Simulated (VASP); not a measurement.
# TiSe2 (P-3m1) in VASP: a series of runs

Aim: see how the results for TiSe2 move with the level of theory and the settings. Levels: BLYP, SVWN5. Tasks: single point.

Program: VASP 6.6.1. These are calculated values, not measurements. Logs are shortened: lines on timing, memory, paths and dates and some standing lists are left out, and cuts for length are marked.

**1. The cell of the first run**

It takes space group P-3m1 (No. 164, trigonal). Conventional cell: a = 3.464 Å, b = 3.464 Å, c = 5.881 Å, α = 90.00°, β = 90.00°, γ = 120.00°. Within 3.3 Å of Se (site symmetry 3m) lie 3 Ti at 2.50 Å. Within 3.3 Å of Ti (site symmetry -3m) lie 6 Se at 2.50 Å.

**2. Single point, BLYP**

File INCAR:

```
PREC = Accurate ; ENCUT = 500
EDIFF = 1E-6 ; ISMEAR = -1
SIGMA = 0.05 ; LREAL = F
LASPH = T ; NELM = 120
ALGO = Normal ; ISIF = 2
LWAVE = F ; LCHARG = F
GGA = B5 ; ALDAX = 1.0
AGGAX = 1.0 ; AGGAC = 1.0
ALDAC = 0.0 ; NBANDS = 19
GGA_COMPAT = F
```

File KPOINTS:

```
Automatic mesh
0
Gamma
  9 9 5
```

File POSCAR:

```
TiSe2
1.0
    3.4638164804      0.0000000000      0.0000000000
   -1.7319082402      2.9997530661      0.0000000000
    0.0000000000      0.0000000000      5.8814349967
Se Ti
2 1
Direct
    0.6666666667      0.3333333333      0.7448000000
    0.3333333333      0.6666666667      0.2552000000
    0.0000000000      0.0000000000      0.0000000000
```

Potentials or basis: VASP PAW PBE potentials, release 64 (Se, Ti_sv).

Command:

```bash
cat potpaw_PBE.64/Se/POTCAR potpaw_PBE.64/Ti_sv/POTCAR > POTCAR
mpirun -np 1 vasp_std > vasp.out
```

OUTCAR:

```text
PREC = Accurate
   ENCUT = 500
   EDIFF = 1E-6
   ISMEAR = -1
   LREAL = F
   LASPH = T
   NELM = 120
   ISIF = 2
   GGA = B5

 ion  position               nearest neighbor table
   1  0.667  0.333  0.745-   3 2.50   3 2.50   3 2.50
   2  0.333  0.667  0.255-   3 2.50   3 2.50   3 2.50
   3  0.000  0.000  0.000-   1 2.50   2 2.50   1 2.50   2 2.50   1 2.50   2 2.50

  LATTYP: Found a hexagonal cell.
 ALAT       =     3.4638164804
 C/A-ratio  =     1.6979638009

  Lattice vectors:

 A1 = (   3.4638164804,   0.0000000000,   0.0000000000)
 A2 = (  -1.7319082402,   2.9997530661,   0.0000000000)
 A3 = (   0.0000000000,   0.0000000000,   5.8814349967)

Analysis of symmetry for initial positions (statically):
=====================================================================
 Subroutine PRICEL returns:
 Original cell was already a primitive cell.

 Routine SETGRP: Setting up the symmetry group for a
 hexagonal supercell.

 Subroutine GETGRP returns: Found 12 space group operations
 (whereof 12 operations were pure point group operations)
 out of a pool of 24 trial point group operations.

The static configuration has the point symmetry D_3d.

Analysis of symmetry for dynamics (positions and initial velocities):
=====================================================================
 Subroutine PRICEL returns:
 Original cell was already a primitive cell.

 Routine SETGRP: Setting up the symmetry group for a
 hexagonal supercell.

 Subroutine GETGRP returns: Found 12 space group operations
 (whereof 12 operations were pure point group operations)
 out of a pool of 24 trial point group operations.

The dynamic configuration has the point symmetry D_3d.

 Subroutine INISYM returns: Found 12 space group operations
 (whereof 12 operations are pure point group operations),
 and found     1 'primitive' translations

----------------------------------------------------------------------------------------

                                     Primitive cell

  volume of cell :      61.1116

  direct lattice vectors                    reciprocal lattice vectors
     3.463816480  0.000000000  0.000000000     0.288698898  0.166680386  0.000000000
    -1.731908240  2.999753066  0.000000000     0.000000000  0.333360773  0.000000000
     0.000000000  0.000000000  5.881434997     0.000000000  0.000000000  0.170026533

  length of vectors
     3.463816480  3.463816480  5.881434997     0.333360773  0.333360773  0.170026533

  position of ions in fractional coordinates (direct lattice)
     0.666666667  0.333333333  0.744800000
     0.333333333  0.666666667  0.255200000
     0.000000000  0.000000000  0.000000000

  ion indices of the primitive-cell ions
   primitive index   ion index
                 1           1
                 2           2
                 3           3

----------------------------------------------------------------------------------------

 KPOINTS: Automatic mesh

Automatic generation of k-mesh.
 Grid dimensions read from file:
 generate k-points for:    9    9    5

 Generating k-lattice:

  Cartesian coordinates                     Fractional coordinates (reciprocal lattice)
     0.032077655  0.018520043  0.000000000     0.111111111 -0.000000000  0.000000000
     0.000000000  0.037040086  0.000000000     0.000000000  0.111111111  0.000000000
     0.000000000  0.000000000  0.034005307     0.000000000  0.000000000  0.200000000

  Length of vectors
     0.037040086  0.037040086  0.034005307

  Shift w.r.t. Gamma in fractional coordinates (k-lattice)
     0.000000000  0.000000000  0.000000000

 Subroutine IBZKPT returns following result:
 ===========================================

 Found     50 irreducible k-points:

 Following reciprocal coordinates:
            Coordinates               Weight
  0.000000  0.000000  0.000000      1.000000
  0.111111  0.000000  0.000000      6.000000
  0.222222  0.000000  0.000000      6.000000
  0.333333  0.000000  0.000000      6.000000
  0.444444  0.000000  0.000000      6.000000
  0.111111  0.111111  0.000000      6.000000
[... 16 lines left out ...]
  0.222222  0.111111  0.200000     12.000000
 -0.111111  0.333333  0.200000     12.000000
 [... further k-points ...]
   k-points           NKPTS =     50   k-points in BZ     NKDIM =     50   number of bands    NBANDS=     19
   number of dos      NEDOS =    301   number of ions     NIONS =      3
   total plane-waves  NPLWV =  37632
   dimension x,y,z NGX =    28 NGY =   28 NGZ =   48
   dimension x,y,z NGXF=    56 NGYF=   56 NGZF=   96
   ions per type =               2   1
   NGX,Y,Z   is equivalent  to a cutoff of  13.44, 13.44, 13.57 a.u.
   NGXF,Y,Z  is equivalent  to a cutoff of  26.88, 26.88, 27.14 a.u.
 SYSTEM =  unknown system
   PREC   = accura    normal or accurate (medium, high low for compatibility)
   ISTART =      0    job   : 0-new  1-cont  2-samecut
   ICHARG =      2    charge: 1-file 2-atom 10-const
   ISPIN  =      1    spin polarized calculation?
   LNONCOLLINEAR =      F non collinear calculations
   LSORBIT =      F    spin-orbit coupling
   LASPH  =      T    aspherical Exc in radial PAW
   ENCUT  =  500.0 eV  36.75 Ry    6.06 a.u.   6.32  6.32 10.72*2*pi/ulx,y,z
   NELM   =    120;   NELMIN=  2; NELMDL= -5     # of ELM steps
   EDIFF  = 0.1E-05   stopping-criterion for ELM
   LREAL  =      F    real-space projection
   EDIFFG = 0.1E-04   stopping-criterion for IOM
   NSW    =      0    number of steps for IOM
   IBRION =     -1    ionic relax: 0-MD 1-quasi-New 2-CG
   NFREE  =      0    steps in history (QN), initial steepest desc. (CG)
   ISIF   =      2    stress and relaxation
   ISYM   =      2    0-nonsym 1-usesym 2-fastsym
   POTIM  = 0.5000    time-step for ionic-motion
   TEBEG  =    0.0;   TEEND  =   0.0 temperature during run
   PSTRESS=    0.0 pullay stress
   NELECT =      24.0000    total number of electrons
   NUPDOWN=      -1.0000    fix difference up-down
   EMIN   =  10.00;   EMAX   =-10.00  energy-range for DOS
   EFERMI =   0.00;   METHOD = LEGACY
   ISMEAR =    -1;   SIGMA  =   0.05  broadening in eV -4-tet -1-fermi 0-gaus
   EFERMI_NEDOS =   21; number of points for ismear=-14 and -15
   IALGO  =     38    algorithm
   IMIX   =      4    mixing-type and parameters
     AMIX     =   0.40;   BMIX     =  1.00
     AMIX_MAG =   1.60;   BMIX_MAG =  1.00
  volume/ion in A,a.u.               =      20.37       137.47
  Fermi-wavevector in a.u.,A,eV,Ry     =   1.198866  2.265528 19.555381  1.437280
  Thomas-Fermi vector in A             =   2.334744
   LORBIT       =      0    0 simple, 1 ext, 2 COOP (PROOUT), +10 PAW based schemes
   GGA     = B5    functional components
   LHFCALC =     F    Hartree Fock is set to
   AEXX    =    0.0000 exact exchange contribution
   IVDW    =     0    specifies the selected vdW correction
   LEPSILON=     F    determine dielectric tensor
   LRPA    =     F    only Hartree local field effects (RPA)
 non-spin polarized calculation
  energy-cutoff  :      500.00
  volume of cell :       61.11
 maximum number of plane-waves:      1565
 NGX is ok and might be reduce to    28
   NGX = 13   NGY = 13   NGZ = 21

 number of electron      24.0000000 magnetization

 Free energy of the ion-electron system (eV)
  ---------------------------------------------------
  ext. energy  EPLUGINS =         0.00000000
  ---------------------------------------------------
  free energy    TOTEN  =       -15.88804832 eV

  energy without entropy =      -15.88222983  energy(sigma->0) =      -15.88513907

 E-fermi :   5.8523     XC(G=0):  -9.6866

 val. band max:        5.8181394333   @ k =   0.4444   0.0000   0.4000
 cond. band min:       5.8758599852   @ k =   0.0000   0.4444   0.2000
 fundamental gap:      0.0577205519
 Fermi energy:         5.8523383067

 k-point     1 :       0.0000    0.0000    0.0000
  band No.  band energies     occupation
      1     -51.4408      2.00000
      2     -27.8472      2.00000
      3     -27.8269      2.00000
      4     -27.8269      2.00000
      5      -8.4355      2.00000
      6      -6.8593      2.00000
[... 11 lines left out ...]
     18      11.9219      0.00000
     19      12.4685      0.00000

 k-point     2 :       0.1111    0.0000    0.0000
  band No.  band energies     occupation
      1     -51.4396      2.00000
      2     -27.8443      2.00000
      3     -27.8405      2.00000
      4     -27.8300      2.00000
      5      -8.2917      2.00000
      6      -6.8148      2.00000
[... 11 lines left out ...]
     18      12.8056      0.00000
     19      13.1984      0.00000

 k-point     3 :       0.2222    0.0000    0.0000
  band No.  band energies     occupation
      1     -51.4364      2.00000
      2     -27.8749      2.00000
      3     -27.8376      2.00000
      4     -27.8363      2.00000
      5      -7.8922      2.00000
      6      -6.7024      2.00000
[... 11 lines left out ...]
     18      13.3486      0.00000
     19      14.0986      0.00000

 k-point     4 :       0.3333    0.0000    0.0000
  band No.  band energies     occupation
      1     -51.4329      2.00000
      2     -27.9135      2.00000
      3     -27.8463      2.00000
      4     -27.8274      2.00000
      5      -7.3429      2.00000
      6      -6.5884      2.00000
[... 407 lines left out ...]
     18      13.9136      0.00000
     19      14.2760      0.00000

 k-point    23 :       0.2222    0.1111    0.2000
  band No.  band energies     occupation
      1     -51.4340      2.00000
      2     -27.8968      2.00000
      3     -27.8478      2.00000
      4     -27.8302      2.00000
      5      -7.4508      2.00000
      6      -6.7405      2.00000
[... 11 lines left out ...]
     18      13.4383      0.00000
     19      14.4564      0.00000

 k-point    24 :      -0.1111    0.3333    0.2000
  band No.  band energies     occupation
      1     -51.4340      2.00000
      2     -27.8968      2.00000
      3     -27.8478      2.00000
      4     -27.8302      2.00000
      5      -7.4827      2.00000
      6      -6.6947      2.00000
[... 11 lines left out ...]
     18      13.4102      0.00000
     19      13.7633      0.00000

 [... further k-points ...]

------------------------ aborting loop because EDIFF is reached ----------------------------------------

  FORCE on cell =-STRESS in cart. coord.  units (eV):
  Direction    XX          YY          ZZ          XY          YZ          ZX
  --------------------------------------------------------------------------------------
  -------------------------------------------------------------------------------------
  Total        4.9100574      4.9100574      4.8305023     -0.0000000      0.0000000      0.0000000
  in kB      128.7281320    128.7281320    126.6424176     -0.0000000      0.0000000      0.0000000
  external PRESSURE =     128.0328939 kB  Pullay stress =       0.0000000 kB

 VOLUME and BASIS-vectors are now :
 -----------------------------------------------------------------------------
  energy-cutoff  :      500.00
  volume of cell :       61.11
      direct lattice vectors                 reciprocal lattice vectors
     3.463816480  0.000000000  0.000000000     0.288698898  0.166680386  0.000000000
    -1.731908240  2.999753066  0.000000000     0.000000000  0.333360773  0.000000000
     0.000000000  0.000000000  5.881434997     0.000000000  0.000000000  0.170026533

 POSITION                                       TOTAL-FORCE (eV/Angst)
 -----------------------------------------------------------------------------------
      1.73191      0.99992      4.38049        -0.000000      0.000000     -0.894420
     -0.00000      1.99984      1.50094         0.000000      0.000000      0.894420
      0.00000      0.00000      0.00000        -0.000000      0.000000      0.000000
 -----------------------------------------------------------------------------------
    total drift:                                0.000000     -0.000000     -0.000000

  FREE ENERGIE OF THE ION-ELECTRON SYSTEM (eV)
  ---------------------------------------------------
  free  energy   TOTEN  =       -15.8880483200 eV

  energy  without entropy=      -15.8822298259  energy(sigma->0) =      -15.88513907
```

Run time: 45 s. Hardware: 1 thread of AMD EPYC 9R45 (Zen 5), shared host; peak memory 0.19 GiB.

What came out:

```
Free energy            : -15.8880 eV
Pressure               : 12.8 GPa
Largest force          : 0.894 eV/Å
Band gap on the k mesh : zero (bands 12 and 13 overlap by 0.61 eV)
```

Forces in eV/Å, atoms in the order of the input:
```
Se   0.000  0.000 -0.894
Se   0.000  0.000  0.894
Ti   0.000  0.000  0.000
```

Stress tensor (GPa, compression positive):
```
12.87  0.00  0.00
 0.00 12.87  0.00
 0.00  0.00 12.66
```

Caveat: the cell stands under pressure; the PAW data sets were made with another functional, which shifts forces and pressure a little; this functional lacks dispersion, which binds the layers, so the pressure and a relaxed spacing across them are unreliable.

**3. Single point, SVWN5**

File INCAR:

```
SYSTEM = TiSe2
  PREC = Accurate
  ENCUT = 500
  EDIFF = 1E-6
  ISMEAR = -1
  SIGMA = 0.05
  LREAL = .False.
  LASPH = .True.
  NELM = 120
  ALGO = Normal
  ISIF = 2
  LWAVE = .False.
  LCHARG = .True.
  GGA = VW
  LELF = .True.
  LVHAR = .True.
  NBANDS = 19
  GGA_COMPAT = .False.
```

File KPOINTS:

```
regular mesh
0
Gamma
  9 9 5
  0 0 0
```

POSCAR is that of step 2.

Potentials or basis: VASP PAW PBE potentials, release 64 (Se, Ti_sv).

Command:

```bash
cat potpaw_PBE.64/Se/POTCAR potpaw_PBE.64/Ti_sv/POTCAR > POTCAR
mpirun -np 1 vasp_std > vasp.out
```

OUTCAR:

```text
SYSTEM = TiSe2
   PREC = Accurate
   ENCUT = 500
   EDIFF = 1E-6
   ISMEAR = -1
   LREAL = .False.
   LASPH = .True.
   NELM = 120
   ISIF = 2
   GGA = VW

 ion  position               nearest neighbor table
   1  0.667  0.333  0.745-   3 2.50   3 2.50   3 2.50
   2  0.333  0.667  0.255-   3 2.50   3 2.50   3 2.50
   3  0.000  0.000  0.000-   1 2.50   2 2.50   1 2.50   2 2.50   1 2.50   2 2.50

  LATTYP: Found a hexagonal cell.
 ALAT       =     3.4638164804
 C/A-ratio  =     1.6979638009
[... 721 lines left out ...]

  FORCE on cell =-STRESS in cart. coord.  units (eV):
  Direction    XX          YY          ZZ          XY          YZ          ZX
  --------------------------------------------------------------------------------------
  -------------------------------------------------------------------------------------
  Total        0.0747649      0.0747649      0.5792852     -0.0000000     -0.0000000      0.0000000
  in kB        1.9601282      1.9601282     15.1872559     -0.0000000     -0.0000000      0.0000000
  external PRESSURE =       6.3691708 kB  Pullay stress =       0.0000000 kB

 VOLUME and BASIS-vectors are now :
 -----------------------------------------------------------------------------
  energy-cutoff  :      500.00
  volume of cell :       61.11
      direct lattice vectors                 reciprocal lattice vectors
     3.463816480  0.000000000  0.000000000     0.288698898  0.166680386  0.000000000
    -1.731908240  2.999753066  0.000000000     0.000000000  0.333360773  0.000000000
     0.000000000  0.000000000  5.881434997     0.000000000  0.000000000  0.170026533

 POSITION                                       TOTAL-FORCE (eV/Angst)
 -----------------------------------------------------------------------------------
      1.73191      0.99992      4.38049        -0.000000      0.000000     -0.386012
     -0.00000      1.99984      1.50094        -0.000000      0.000000      0.386012
      0.00000      0.00000      0.00000         0.000000      0.000000      0.000000
 -----------------------------------------------------------------------------------
    total drift:                                0.000000     -0.000000     -0.000000

  FREE ENERGIE OF THE ION-ELECTRON SYSTEM (eV)
  ---------------------------------------------------
  free  energy   TOTEN  =       -20.3494551828 eV

  energy  without entropy=      -20.3431439907  energy(sigma->0) =      -20.34629959
```

stdout:

```text
POSCAR found type information on POSCAR SeTi
 POSCAR found :  2 types and       3 ions
 scaLAPACK will be used
 -----------------------------------------------------------------------------
|                                                                             |
|                                                                             |
|     You enforced a specific xc type in the INCAR file but a different       |
|     I HOPE YOU KNOW WHAT YOU ARE DOING!                                     |
|                                                                             |
 -----------------------------------------------------------------------------

 LDA part: xc-table for (Slater(with rela. corr.)+VWN5), standard interpolation
 POSCAR, INCAR and KPOINTS ok, starting setup
 FFT: planning ... GRIDC
 FFT: planning ... GRID_SOFT
 FFT: planning ... GRID
 WAVECAR not read
 entering main loop
```

Run time: 31 s. Hardware: 1 thread of AMD EPYC 9R45 (Zen 5), shared host; peak memory 0.16 GiB.

Results:

```yaml
Free_energy: -20.3495 eV
Pressure: 0.6 GPa
Largest_force: 0.386 eV/Å
Band_gap_on_the_k_mesh: zero (bands 12 and 13 overlap by 0.68 eV)
```

Forces in eV/Å, atoms in the order of the input:
```
Se   0.000  0.000 -0.386
Se   0.000  0.000  0.386
Ti   0.000  0.000  0.000
```

Stress tensor (GPa, compression positive):
```
0.20 0.00 0.00
0.00 0.20 0.00
0.00 0.00 1.52
```

Levels at points of the mesh, in eV from the Fermi level:
| k point | band 10 | band 11 | band 12 | band 13 | band 14 | band 15 |
| --- | --- | --- | --- | --- | --- | --- |
| (0.00, 0.00, 0.00) | 0.34 | 0.49 | 0.49 | 0.66 | 0.66 | 0.66 |

Caveat: the PAW data sets were made with another functional, which shifts forces and pressure a little.

[end of part 1 of 2]
